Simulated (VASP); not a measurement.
A run of VASP 6.6.1:

INCAR

```
PREC     = Accurate       # precision mode
ENCUT    = 400            # plane-wave cutoff, eV
EDIFF    = 1E-6           # SCF threshold, eV
ISMEAR   = 0              # smearing method
SIGMA    = 0.04           # smearing width, eV
LREAL    = F              # projectors in reciprocal space
LASPH    = T              # aspherical terms in the spheres
NELM     = 120            # most SCF steps
ALGO     = Normal         # electronic algorithm
ISIF     = 2              # what is computed and relaxed
LWAVE    = F              # write WAVECAR
LCHARG   = T              # write CHGCAR
LDIPOL   = T            
IDIPOL   = 3            
DIPOL    = 0.5 0.5 0.499
LELF     = T              # ELF
LVHAR    = T            
LVACPOTAV= T            
NBANDS   = 35             # bands
GGA_COMPAT= F            
NELMDL   = -8
```

Contents of KPOINTS:

```
regular mesh
0
Gamma
  12 12 1
```

The input POSCAR:

```
MoWSeS3
1.0
    3.1528442654      0.0000000000      0.0000000000
   -1.5764221327      2.7304432280      0.0000000000
    0.0000000000      0.0000000000     24.3200000000
S Mo W Se
3 1 1 1
Direct
    0.6666666667      0.3333333333      0.3105491090
    0.6666666667      0.3333333333      0.4373747384
    0.3333333333      0.6666666667      0.5577387248
    0.3333333333      0.6666666667      0.3738980755
    0.6666666667      0.3333333333      0.6211372690
    0.3333333333      0.6666666667      0.6914895832
```

Potentials or basis: VASP PAW LDA potentials, release 64 (S, Mo_sv, W_sv, Se).

Command:

```sh
$ cat potpaw_LDA.64/S/POTCAR potpaw_LDA.64/Mo_sv/POTCAR potpaw_LDA.64/W_sv/POTCAR potpaw_LDA.64/Se/POTCAR > POTCAR
$ mpirun -np 1 vasp_std > vasp.out
```

Hardware: 1 thread of Intel Xeon 8481C (shared host).

Question: Estimate the wall time of this run.

Answer: Wall time 3 min on 1 thread of Intel Xeon 8481C, with other jobs on the host, peak memory 0.3 GiB. Counts: scf iterations 28, k points 19.
